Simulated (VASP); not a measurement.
# Ta: single point with LDA

The system is Ta.

```
Ta
1.0
    -1.61803    1.61803    1.61803
     1.61803   -1.61803    1.61803
     1.61803    1.61803   -1.61803
Ta
1
Direct
  0.00000 0.00000 0.00000
```

```yaml
Program: VASP 6.6.1
Task: single point
Functional: LDA
Potentials_or_basis: VASP PAW LDA potentials, release 64 (Ta_pv)
Cutoff: 400 eV
k_mesh: 14 × 14 × 14
Occupations: gaussian, width 0.1323 eV
Spin: no spin polarisation
Dipole_correction: no
k_mesh_for_the_DOS: 21 × 21 × 21
Occupations_for_the_DOS: tetrahedron
Further_INCAR_settings: ALGO = Normal; EDIFF = 1e-06
```

| Quantity | Value |
| --- | --- |
| Valence electrons inside the program's atomic spheres | Ta 9.08 |

Levels at points of the mesh, in eV from the Fermi level:
```csv
k point,band 2,band 3,band 4,band 5,band 6,band 7,band 8,band 9
"(0.00, 0.00, 0.00)",-32.65,-32.65,-8.05,0.68,0.68,0.68,4.16,4.16
```

Wall time 25 s on 1 thread of Intel Xeon 8481C (shared host), peak memory 0.15 GiB.

Caveat: spin-orbit coupling is left out, which moves the levels of the heavy elements.
